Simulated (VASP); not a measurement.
Here is a VASP 6.6.1 calculation.

The input INCAR:

```
PREC = Accurate ; ENCUT = 700
EDIFF = 1E-7 ; ISMEAR = 0
SIGMA = 0.15 ; LREAL = False
LASPH = True ; NELM = 120
ALGO = Normal ; ISIF = 3
LWAVE = False ; LCHARG = False
GGA = PE ; IBRION = 2
NSW = 36 ; EDIFFG = -0.08
GGA_COMPAT = False ; NELMIN = 4
```

KPOINTS

```
regular mesh
0
Gamma
  5 5 5
```

POSCAR

```
TaBiO
1.0
    0.0000000000      2.4353589000      7.1699584800
    1.6837387800      0.0000000000      7.1699584800
    1.6837387800      2.4353589000      0.0000000000
Ta Bi O
1 1 1
Direct
    0.3289448600      0.3289448600      0.6710551400
    0.6676142200      0.6676142200      0.3323857800
    0.0034379400      0.0034379400      0.9965620600
```

Potentials or basis: VASP PAW PBE potentials, release 64 (Ta_sv_GW, Bi_d, O).

The run is started by

```bash
$ cat potpaw_PBE.64/Ta_sv_GW/POTCAR potpaw_PBE.64/Bi_d/POTCAR potpaw_PBE.64/O/POTCAR > POTCAR
$ mpirun -np 1 vasp_std > vasp.out
```

(1) Estimate the relaxed volume.

(2) Estimate the relaxed cell.

(3) What does it give for the band gap on the k mesh?

## Answers

(1) 22.36 Å³/atom.

(2) a = 7.828 Å, b = 7.485 Å, c = 3.253 Å, α = 83.73°, β = 71.88°, γ = 24.40°.

(3) zero (bands 17 and 18 overlap by 0.87 eV).

Caveat: the k points lie up to 0.45 Å⁻¹ apart in the final cell, too coarse for converged energies and pressures of a metal; spin-orbit coupling is left out, which moves the levels of the heavy elements.

Cost: the PBE cell relaxation behind this (3 atoms in its input) needed 21 min on one MPI rank of Intel Xeon 6975P-C (Granite Rapids). The host was shared with other jobs.
